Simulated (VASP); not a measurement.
A run of VASP 6.6.1 is set up as follows.

File POSCAR:

```
PbSe2
1.0
    0.0000000000      3.5363334643      3.5363334643
    3.5363334643      0.0000000000      3.5363334643
    3.5363334643      3.5363334643      0.0000000000
Pb Se
1 2
Direct
   -0.0061502967     -0.0014674804      0.0086568476
    0.2465846360      0.2351552840      0.2465031957
    0.7695521442      0.7686953245      0.7307834587
```

INCAR.step1

```
PREC = Accurate ; ENCUT = 520
ISMEAR = -1 ; SIGMA = 0.026
LREAL = False ; LASPH = True
NELM = 60 ; NBANDS = 20
GGA = PE ; ALGO = Normal
EDIFF = 1E-4 ; LWAVE = True
LCHARG = False
```

The input INCAR.step2:

```
PREC = Accurate ; ENCUT = 520
EDIFF = 1E-6 ; ISMEAR = -1
SIGMA = 0.026 ; LREAL = False
LASPH = True ; NELM = 60
ALGO = Normal ; ISIF = 2
LWAVE = False ; LCHARG = False
METAGGA = R2SCAN ; LMIXTAU = True
NBANDS = 20 ; ISTART = 1
```

Contents of KPOINTS:

```
Automatic mesh
0
Gamma
  4 4 4
```

Potentials or basis: VASP PAW PBE potentials, release 64 (Pb_d, Se).

Launch:

```console
$ cat potpaw_PBE.64/Pb_d/POTCAR potpaw_PBE.64/Se/POTCAR > POTCAR
$ cp INCAR.step1 INCAR
$ mpirun -np 1 vasp_std > vasp.out
$ cp INCAR.step2 INCAR
$ mpirun -np 1 vasp_std > vasp.out
```

(1) What does it give for the band gap on the k mesh?

(2) Predict the pressure.

(3) Predict the largest force.

Results:

(1) zero (band 13 reaches 3.54 eV, above the bottom of band 14 at 2.39 eV).

(2) 0.4 GPa.

(3) 0.187 eV/Å.

Caveat: the k points lie up to 0.38 Å⁻¹ apart; the PAW data sets were made with another functional, which shifts forces and pressure a little; spin-orbit coupling is left out, which moves the levels of the heavy elements.

Time and hardware: the r2SCAN single point behind this (3 atoms in its input) took 2.3 min on one MPI rank of Intel Xeon 6975P-C (Granite Rapids). The host was shared, so the time is rough.
